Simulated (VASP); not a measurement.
# HfC5 (F-43m) in VASP: a series of runs

Runs on HfC5. Level: PBE. Tasks: relaxation of cell and atoms.

All numbers are computed with VASP 6.6.1; they aren't measurements. Logs are shortened: lines on timing, memory, paths and dates and some standing lists are left out, and cuts for length are marked.

### Step 1. The cell of the first run

The structure is cubic, space group F-43m (No. 216). Conventional cell: a = 6.598 Å, b = 6.598 Å, c = 6.598 Å, α = 90.00°, β = 90.00°, γ = 90.00°. Within 3.6 Å of Hf (site symmetry -43m) lie 16 C at 2.74 to 2.86 Å. C (site symmetry 3m) has 9 C at 2.33 to 2.74 Å and 3 Hf at 2.74 Å within 3.1 Å. C (site symmetry -43m) has 12 C at 2.74 Å and 4 Hf at 2.86 Å within 3.6 Å.

### Step 2. Relaxation of cell and atoms, PBE

The input, INCAR:

```
SYSTEM = HfC5
ALGO = Normal
EDIFF = 1E-7
EDIFFG = -0.08
ENCUT = 600
GGA = PE
GGA_COMPAT = .FALSE.
IBRION = 2
ISIF = 3
ISMEAR = 0
LASPH = .TRUE.
LCHARG = .FALSE.
LREAL = .FALSE.
LWAVE = .FALSE.
NELM = 120
NELMIN = 4
NSW = 36
PREC = Accurate
SIGMA = 0.2
```

The input, KPOINTS:

```
k-points
0
G
  4 4 4
  0 0 0
```

The input, POSCAR:

```
HfC5
1.0
    0.0000000000      3.2991733500      3.2991733500
    3.2991733500      0.0000000000      3.2991733500
    3.2991733500      3.2991733500      0.0000000000
Hf C
1 5
Direct
    0.0000000000      0.0000000000      0.0000000000
    0.6250000000      0.6250000000      0.1250000000
    0.6250000000      0.6250000000      0.6250000000
    0.1250000000      0.6250000000      0.6250000000
    0.6250000000      0.1250000000      0.6250000000
    0.2500000000      0.2500000000      0.2500000000
```

Potentials or basis: VASP PAW PBE potentials, release 64 (Hf_pv, C).

Launch:

```
$ cat potpaw_PBE.64/Hf_pv/POTCAR potpaw_PBE.64/C/POTCAR > POTCAR
$ mpirun -np 1 vasp_std > vasp.out
```

OUTCAR:

```text
SYSTEM = HfC5
   EDIFF = 1E-7
   EDIFFG = -0.08
   ENCUT = 600
   GGA = PE
   IBRION = 2
   ISIF = 3
   ISMEAR = 0
   LASPH = .TRUE.
   LREAL = .FALSE.
   NELM = 120
   NELMIN = 4
   NSW = 36
   PREC = Accurate

 ion  position               nearest neighbor table
   1  0.000  0.000  0.000-   2 2.74   3 2.74   5 2.74   2 2.74   3 2.74   4 2.74   3 2.74   4 2.74
                             5 2.74   2 2.74   4 2.74   5 2.74   6 2.86   6 2.86   6 2.86   6 2.86
   2  0.625  0.625  0.125-   1 2.74   1 2.74   1 2.74
   3  0.625  0.625  0.625-   1 2.74   1 2.74   1 2.74
   4  0.125  0.625  0.625-   1 2.74   1 2.74   1 2.74
   5  0.625  0.125  0.625-   1 2.74   1 2.74   1 2.74
   6  0.250  0.250  0.250-   1 2.86   1 2.86   1 2.86   1 2.86

  LATTYP: Found a face centered cubic cell.
 ALAT       =     6.5983467000

  Lattice vectors:

 A1 = (   0.0000000000,   3.2991733500,   3.2991733500)
 A2 = (   3.2991733500,   0.0000000000,   3.2991733500)
 A3 = (   3.2991733500,   3.2991733500,   0.0000000000)

Analysis of symmetry for initial positions (statically):
=====================================================================
 Subroutine PRICEL returns:
 Original cell was already a primitive cell.

 Routine SETGRP: Setting up the symmetry group for a
 face centered cubic supercell.

 Subroutine GETGRP returns: Found 24 space group operations
 (whereof 24 operations were pure point group operations)
 out of a pool of 48 trial point group operations.

The static configuration has the point symmetry T_d .

Analysis of symmetry for dynamics (positions and initial velocities):
=====================================================================
 Subroutine PRICEL returns:
 Original cell was already a primitive cell.

 Routine SETGRP: Setting up the symmetry group for a
 face centered cubic supercell.

 Subroutine GETGRP returns: Found 24 space group operations
 (whereof 24 operations were pure point group operations)
 out of a pool of 48 trial point group operations.

The dynamic configuration has the point symmetry T_d .

 Subroutine INISYM returns: Found 24 space group operations
 (whereof 24 operations are pure point group operations),
 and found     1 'primitive' translations

----------------------------------------------------------------------------------------

                                     Primitive cell

  volume of cell :      71.8200

  direct lattice vectors                    reciprocal lattice vectors
     0.000000000  3.299173350  3.299173350    -0.151553116  0.151553116  0.151553116
[... 83 lines left out ...]
   ISIF   =      3    stress and relaxation
   ISYM   =      2    0-nonsym 1-usesym 2-fastsym
   POTIM  = 0.5000    time-step for ionic-motion
   TEBEG  =    0.0;   TEEND  =   0.0 temperature during run
   PSTRESS=    0.0 pullay stress
   NELECT =      30.0000    total number of electrons
   NUPDOWN=      -1.0000    fix difference up-down
   EMIN   =  10.00;   EMAX   =-10.00  energy-range for DOS
   EFERMI =   0.00;   METHOD = LEGACY
   ISMEAR =     0;   SIGMA  =   0.20  broadening in eV -4-tet -1-fermi 0-gaus
   EFERMI_NEDOS =   21; number of points for ismear=-14 and -15
   IALGO  =     38    algorithm
   IMIX   =      4    mixing-type and parameters
     AMIX     =   0.40;   BMIX     =  1.00
     AMIX_MAG =   1.60;   BMIX_MAG =  1.00
  volume/ion in A,a.u.               =      11.97        80.78
  Fermi-wavevector in a.u.,A,eV,Ry     =   1.223771  2.312592 20.376291  1.497615
  Thomas-Fermi vector in A             =   2.358870
   LORBIT       =      0    0 simple, 1 ext, 2 COOP (PROOUT), +10 PAW based schemes
   GGA     = PE    functional components
   LHFCALC =     F    Hartree Fock is set to
   AEXX    =    0.0000 exact exchange contribution
   IVDW    =     0    specifies the selected vdW correction
   LEPSILON=     F    determine dielectric tensor
   LRPA    =     F    only Hartree local field effects (RPA)
 conjugate gradient relaxation of ions
 non-spin polarized calculation
 Gauss-broadening in eV      SIGMA  =   0.20
  energy-cutoff  :      600.00
  volume of cell :       71.82
 maximum number of plane-waves:      2421
 NGX is ok and might be reduce to    40

--------------------------------------- Ionic step        1  -------------------------------------------

 number of electron      30.0000000 magnetization

 Free energy of the ion-electron system (eV)
  ---------------------------------------------------
  ext. energy  EPLUGINS =         0.00000000
  ---------------------------------------------------
  free energy    TOTEN  =       -36.54890165 eV

  energy without entropy =      -36.44014922  energy(sigma->0) =      -36.49452544

------------------------ aborting loop because EDIFF is reached ----------------------------------------

  FORCE on cell =-STRESS in cart. coord.  units (eV):
  Direction    XX          YY          ZZ          XY          YZ          ZX
  --------------------------------------------------------------------------------------
  -------------------------------------------------------------------------------------
  Total      -14.9036694    -14.9036694    -14.9036694      0.0000000      0.0000000      0.0000000
  in kB     -332.4745353   -332.4745353   -332.4745353      0.0000000      0.0000000      0.0000000
  external PRESSURE =    -332.4745353 kB  Pullay stress =       0.0000000 kB
[... 101 lines left out ...]
  FREE ENERGIE OF THE ION-ELECTRON SYSTEM (eV)
  ---------------------------------------------------
  free  energy   TOTEN  =       -39.7391471340 eV

  energy  without entropy=      -39.7002362847  energy(sigma->0) =      -39.71969171

[... ionic steps 4 to 11 ...]

--------------------------------------- Ionic step       12  -------------------------------------------

 number of electron      30.0000001 magnetization

------------------------ aborting loop because EDIFF is reached ----------------------------------------
[... 75 lines left out ...]
--------------------------------------- Ionic step       14  -------------------------------------------

 number of electron      30.0000001 magnetization

 Free energy of the ion-electron system (eV)
  ---------------------------------------------------
  ext. energy  EPLUGINS =         0.00000000
  ---------------------------------------------------
  free energy    TOTEN  =       -43.74957848 eV

  energy without entropy =      -43.72397823  energy(sigma->0) =      -43.73677836

 E-fermi :   6.7085     XC(G=0): -12.4011

 val. band max:        6.5375685932   @ k =   0.2500   0.0000   0.0000
 cond. band min:       6.8769984782   @ k =  -0.2500   0.5000   0.2500
 fundamental gap:      0.3394298850
 Fermi energy:         6.7084718557

 k-point     1 :       0.0000    0.0000    0.0000
  band No.  band energies     occupation
      1     -24.2875      2.00000
      2     -24.2875      2.00000
      3     -24.2875      2.00000
      4     -14.0956      2.00000
      5      -4.1567      2.00000
      6      -2.2683      2.00000
[... 198 lines left out ...]
  FREE ENERGIE OF THE ION-ELECTRON SYSTEM (eV)
  ---------------------------------------------------
  free  energy   TOTEN  =       -43.7495784817 eV

  energy  without entropy=      -43.7239782287  energy(sigma->0) =      -43.73677836

 reached required accuracy - stopping structural energy minimisation
```

OSZICAR:

```text
N       E                     dE             d eps       ncg     rms          rms(c)
DAV:   1     0.102851306304E+03    0.10285E+03   -0.16654E+04   304   0.163E+03
DAV:   2    -0.304566265041E+02   -0.13331E+03   -0.12914E+03   376   0.300E+02
DAV:   3    -0.383403174751E+02   -0.78837E+01   -0.75422E+01   448   0.532E+01
[... 162 lines left out ...]
DAV:   3    -0.437495840488E+02    0.30850E-04   -0.16209E-04   382   0.780E-02    0.249E-02
DAV:   4    -0.437495798463E+02    0.42025E-05   -0.17574E-05   382   0.297E-02    0.159E-02
DAV:   5    -0.437495789839E+02    0.86235E-06   -0.19187E-06   359   0.985E-03    0.110E-02
DAV:   6    -0.437495785577E+02    0.42622E-06   -0.54864E-07   350   0.379E-03    0.159E-03
DAV:   7    -0.437495784817E+02    0.76027E-07   -0.28520E-07   258   0.298E-03
  14 F= -.43749578E+02 E0= -.43736778E+02  d E =-.926614E-03
```

CONTCAR:

```text
HfC5
   1.00000000000000
    -0.0000000000000000    2.9840764567777747    2.9840764567777742
     2.9840764567777742    0.0000000000000000    2.9840764567777742
     2.9840764567777742    2.9840764567777747   -0.0000000000000000
  Hf              C
     1     5
Direct
     0.0000000000000000    1.0000000000000000    0.0000000000000000
     0.5920567746619064    0.5920567746619064    0.2238296760142802
     0.5920567746619065    0.5920567746619064    0.5920567746619065
     0.2238296760142802    0.5920567746619064    0.5920567746619064
     0.5920567746619064    0.2238296760142802    0.5920567746619064
     0.2500000000000000    0.2500000000000000    0.2500000000000000

  0.00000000E+00  0.00000000E+00  0.00000000E+00
  0.00000000E+00  0.00000000E+00  0.00000000E+00
  0.00000000E+00  0.00000000E+00  0.00000000E+00
  0.00000000E+00  0.00000000E+00  0.00000000E+00
  0.00000000E+00  0.00000000E+00  0.00000000E+00
  0.00000000E+00  0.00000000E+00  0.00000000E+00
```

It took 4.9 min on 1 thread of Intel Xeon (Emerald Rapids), shared host; peak memory 0.26 GiB.

What came out:

```yaml
Free_energy: -43.7496 eV
Relaxed_volume: 8.86 Å³/atom
Relaxed_cell: a = 4.220 Å, b = 4.220 Å, c = 4.220 Å, α = 60.00°, β = 60.00°, γ = 60.00°
Space_group_after_relaxing_to_0.1_Å: F-43m (No. 216)
Energy_gained_by_relaxing: 1200.1 meV/atom
Ionic_steps: 14
Pressure_after_relaxing: -0.2 GPa
Band_gap_on_the_k_mesh: zero (bands 15 and 16 overlap by 2.01 eV)
```

The path:
| step | energy change (eV) | largest force (eV/Å) | pressure (GPa) | volume (Å³) |
| --- | --- | --- | --- | --- |
| 1 | 0.0000 | 0.5369 | -33.25 | 71.82 |
| 2 | -3.1795 | 2.6297 | 6.09 | 48.97 |
| 3 | -3.1902 | 2.5609 | 2.46 | 49.80 |
| 4 | -4.9211 | 4.2816 | 18.46 | 46.55 |
| 5 | -5.6713 | 0.8590 | 60.35 | 43.08 |
| 6 | -5.7752 | 2.9202 | 35.63 | 44.63 |
| 7 | -5.8694 | 1.9752 | 42.91 | 44.07 |
| 8 | -6.2213 | 0.9770 | 45.77 | 44.86 |
| 9 | -6.2216 | 1.0816 | 45.93 | 44.88 |
| 10 | -6.7027 | 0.7128 | 30.24 | 47.01 |
| 11 | -7.1861 | 0.0287 | 4.02 | 51.99 |
| 12 | -7.1995 | 0.1551 | 0.31 | 52.93 |
| 13 | -7.1998 | 0.1774 | -0.32 | 53.10 |
| 14 | -7.2007 | 0.0752 | -0.15 | 53.14 |

Final structure:
```cif
data_structure
_symmetry_space_group_name_H-M 'P 1'
_symmetry_Int_Tables_number 1
_cell_length_a 4.2201
_cell_length_b 4.2201
_cell_length_c 4.2201
_cell_angle_alpha 60.000
_cell_angle_beta 60.000
_cell_angle_gamma 60.000
_cell_volume 53.14
loop_
_atom_site_label
_atom_site_type_symbol
_atom_site_fract_x
_atom_site_fract_y
_atom_site_fract_z
_atom_site_occupancy
Hf1 Hf 0.00000 0.00000 0.00000 1
C1 C 0.59206 0.59206 0.22383 1
C2 C 0.59206 0.59206 0.59206 1
C3 C 0.22383 0.59206 0.59206 1
C4 C 0.59206 0.22383 0.59206 1
C5 C 0.25000 0.25000 0.25000 1
```

Caveat: the k points lie up to 0.46 Å⁻¹ apart in the final cell, too coarse for converged energies and pressures of a metal; the volume moved by over 15 % at a fixed basis, so the end points are rough; spin-orbit coupling is left out, which moves the levels of the heavy elements.

### Step 3. Relaxation of cell and atoms, PBE

This run uses another cell than the first one, of 13.71 Å³/atom.

The input, INCAR:

```
PREC = Accurate ; ENCUT = 600
EDIFF = 1E-7 ; ISMEAR = 0
SIGMA = 0.2 ; LREAL = False
LASPH = True ; NELM = 120
ALGO = Normal ; ISIF = 3
LWAVE = False ; LCHARG = False
GGA = PE ; IBRION = 2
NSW = 36 ; EDIFFG = -0.08
GGA_COMPAT = False ; NELMIN = 4
```

The input, KPOINTS:

```
Automatic mesh
0
Gamma
  4 4 4
```

The input, POSCAR:

```
HfC5
1.0
    0.0000000000      3.4521187900      3.4521187900
    3.4521187900      0.0000000000      3.4521187900
    3.4521187900      3.4521187900      0.0000000000
Hf C
1 5
Direct
    0.0000000000      0.0000000000      0.0000000000
    0.7500000000      0.7500000000      0.7500000000
    0.3758891600      0.3758891600      0.8723325100
    0.3758891600      0.8723325100      0.3758891600
    0.3758891600      0.3758891600      0.3758891600
    0.8723325100      0.3758891600      0.3758891600
```

Potentials or basis: VASP PAW PBE potentials, release 64 (Hf_pv, C).

Launch:

```
$ cat potpaw_PBE.64/Hf_pv/POTCAR potpaw_PBE.64/C/POTCAR > POTCAR
$ mpirun -np 1 vasp_std > vasp.out
```

It took 7.2 min on 1 thread of Intel Xeon (Emerald Rapids), shared host; peak memory 0.25 GiB.

Results (log left out):

- Free energy: -43.7585 eV
- Relaxed volume: 8.88 Å³/atom
- Relaxed cell: a = 4.223 Å, b = 4.223 Å, c = 4.223 Å, α = 60.00°, β = 60.00°, γ = 60.00°
- Space group after relaxing (to 0.1 Å): F-43m (No. 216)
- Energy gained by relaxing: 1571.8 meV/atom
- Ionic steps: 15
- Pressure after relaxing: -0.3 GPa
- Largest force after relaxing: 0.011 eV/Å
- Band gap on the k mesh: zero (bands 15 and 16 overlap by 2.01 eV)

Forces on the atoms (eV/Å):
```
Hf   0.000  0.000  0.000
C    0.000  0.000  0.000
C   -0.006 -0.006  0.006
C   -0.006  0.006 -0.006
C    0.006  0.006  0.006
C    0.006 -0.006 -0.006
```

The path:
| step | energy change (eV) | largest force (eV/Å) | pressure (GPa) | volume (Å³) |
| --- | --- | --- | --- | --- |
| 1 | 0.0000 | 0.4170 | -35.00 | 82.28 |
| 2 | -5.4500 | 2.6268 | -4.23 | 51.52 |
| 3 | -5.4757 | 2.7266 | 1.35 | 50.06 |
| 4 | -7.3823 | 4.2207 | 17.68 | 46.72 |
| 5 | -8.0039 | 1.3196 | 58.44 | 43.46 |
| 6 | -8.1519 | 2.7738 | 33.27 | 45.01 |
| 7 | -8.2406 | 1.8470 | 39.98 | 44.50 |
| 8 | -8.6090 | 1.9772 | 41.96 | 45.82 |
| 9 | -8.6202 | 1.3208 | 41.19 | 45.64 |
| 10 | -9.1612 | 0.6325 | 21.27 | 48.56 |
| 11 | -9.4224 | 0.1099 | 2.64 | 52.32 |
| 12 | -9.4285 | 0.2243 | 0.05 | 52.97 |
| 13 | -9.4285 | 0.2510 | -0.54 | 53.13 |
| 14 | -9.4305 | 0.0884 | -0.36 | 53.22 |
| 15 | -9.4307 | 0.0106 | -0.27 | 53.27 |

Final structure:
```
Hf C
1.0
     0.00000    2.98633    2.98633
     2.98633    0.00000    2.98633
     2.98633    2.98633    0.00000
Hf C
1 5
Direct
  0.00000 0.00000 0.00000
  0.75000 0.75000 0.75000
  0.40810 0.40810 0.77570
  0.40810 0.77570 0.40810
  0.40810 0.40810 0.40810
  0.77570 0.40810 0.40810
```

Levels at points of the mesh, in eV from the Fermi level:
| k point | band 11 | band 12 | band 13 | band 14 | band 15 | band 16 | band 17 | band 18 | band 19 |
| --- | --- | --- | --- | --- | --- | --- | --- | --- | --- |
| (0.00, 0.00, 0.00) | -5.19 | -5.19 | -4.26 | -4.26 | 1.20 | 1.20 | 1.20 | 5.98 | 5.98 |
| (0.50, 0.00, 0.00) | -3.74 | -2.13 | -1.45 | -1.45 | -0.80 | -0.80 | 0.37 | 4.04 | 4.04 |
| (0.50, 0.50, 0.00) | -3.34 | -3.08 | -0.71 | -0.71 | -0.25 | -0.25 | 1.82 | 2.87 | 2.87 |

Caveat: the k points lie up to 0.46 Å⁻¹ apart in the final cell, too coarse for converged energies and pressures of a metal; the volume moved by over 15 % at a fixed basis, so the end points are rough; spin-orbit coupling is left out, which moves the levels of the heavy elements.

The gap in the log of VASP goes by the Fermi energy; the results here count the filled bands.